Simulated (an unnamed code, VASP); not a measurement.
**TiSi: VASP beside the unnamed code**

```xyz
2
Lattice="0.0000 2.5539 2.5539 2.5539 0.0000 2.5539 2.5539 2.5539 0.0000" Properties=species:S:1:pos:R:3 pbc="T T T"
Ti    0.0000    0.0000    0.0000
Si    2.5539    2.5539    2.5539
```

Alike in both runs: task relaxation of cell and atoms; functional PBEsol; k mesh 13 × 13 × 13; occupations fermi-dirac, width 0.08 eV; no spin polarisation.

|  | VASP | unnamed code |
| --- | --- | --- |
| version | VASP 6.6.1 | unnamed code |
| potentials or method | VASP PAW PBE potentials, release 64 (Ti_sv, Si) | PAW with the unnamed code's default frozen-core files, scalar-relativistic |
| plane-wave cutoff (eV) | 500 | 420 |
| valence electrons in the cell | 16 | 16 |

|  | VASP | unnamed code | unnamed code less VASP |
| --- | --- | --- | --- |
| relaxed volume (Å³/atom) | 16.00 | 15.98 | -0.015 |
| relaxed length of the cell vector where the two differ most in proportion (Å) | 3.563 | 3.562 | -0.0011 |

VASP's potentials were made for PBE, not for PBEsol.

How long it took:

|  | VASP | unnamed code |
| --- | --- | --- |
| wall time | not given | 6 s |
| run on | 1 core | 1 thread |
| processor | Intel Xeon 8259CL | Arm Neoverse V2 |
| launch command | `mpirun -np 1 vasp_std > vasp.out` | `dft run input.yaml --threads 1 --pin off --max-ram 3584MiB --backend cpu --events-out ev --progress --plain --runs-dir out` |

Each run was timed once on a host shared with other jobs, which can slow it. The unnamed code's time covers its whole relaxation, of 4 steps. The unnamed code was a development build. These times show the scale of the cost.
